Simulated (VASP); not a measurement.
Runs of VASP 6.6.1 on I. The structure is that of space group I4/mmm (No. 139), or close to it. The cells are those of the table. 

| task | level | spin | cell | cutoff (eV) | smearing | gap on the mesh (eV) | pressure (GPa) |
| --- | --- | --- | --- | --- | --- | --- | --- |
| electric field gradients | r2SCAN | off | a = 4.840 Å, angles 140.9, 140.9, 56.4°, 1 atom | 520 | fermi-dirac 0.08 eV | none | -0.3 |
| single point | revPBE | off | a = 4.840 Å, angles 140.9, 140.9, 56.4°, 1 atom | 520 | methfessel-paxton 0.005 eV | none | 1.0 |
| single point | PBE | off | a = 4.774 Å, angles 140.9, 140.9, 56.4°, 1 atom | 520 | fermi-dirac 0.08 eV | none | 1.1 |
| electric field gradients | r2SCAN | off | a = 4.840 Å, angles 140.9, 140.9, 56.4°, 1 atom | 520 | tetrahedron | none | (a) |
| electric field gradients | PBE | off | a = 4.774 Å, angles 140.9, 140.9, 56.4°, 1 atom | 520 | fermi-dirac 0.08 eV | none | 1.1 |
| electric field gradients | PBE | non-collinear, zero start, SOC | a = 4.840 Å, angles 140.9, 140.9, 56.4°, 1 atom | 400 | fermi-dirac 0.08 eV | - | 0.5 |
| electric field gradients | PBEsol | off | a = 4.774 Å, angles 140.9, 140.9, 56.4°, 1 atom | 520 | fermi-dirac 0.08 eV | none | (b) |
| electric field gradients | PBEsol | off | a = 4.840 Å, angles 140.9, 140.9, 56.4°, 1 atom | 520 | fermi-dirac 0.08 eV | none | -1.4 |

Alike in all rows: potentials or basis VASP PAW PBE potentials, release 64 (I); k mesh 18 × 18 × 18.

Task: Estimate the missing entries.

Result: (a) -0.4; (b) -0.5.

Caveats: spin-orbit coupling is left out, which moves the levels of the heavy elements (at least some runs); an odd number of electrons without spin polarisation forces a metal (at least some runs); a magnetic or distorted state may lie lower (at least some runs); the PAW data sets were made with another functional, which shifts forces and pressure a little (at least some runs); tetrahedron occupations give inexact forces and stress in metals (at least some runs).

A k mesh can miss the band edges, and rows without SOC leave out spin-orbit coupling on I.

A gap of «none» marks levels without a gap at the run's occupations.

Cost: 8 timed runs behind this needed 86 s to 20 min of wall time each (median 2.3 min), on one MPI rank of various AMD EPYC and Intel Xeon processors. Among them: revPBE single point, 1.9 min; PBE single point, 2.1 min. Launch command of the longest: `mpirun -np 1 vasp_ncl > vasp.out`. This isn't a like-for-like benchmark. The hosts were shared, so the times are rough.
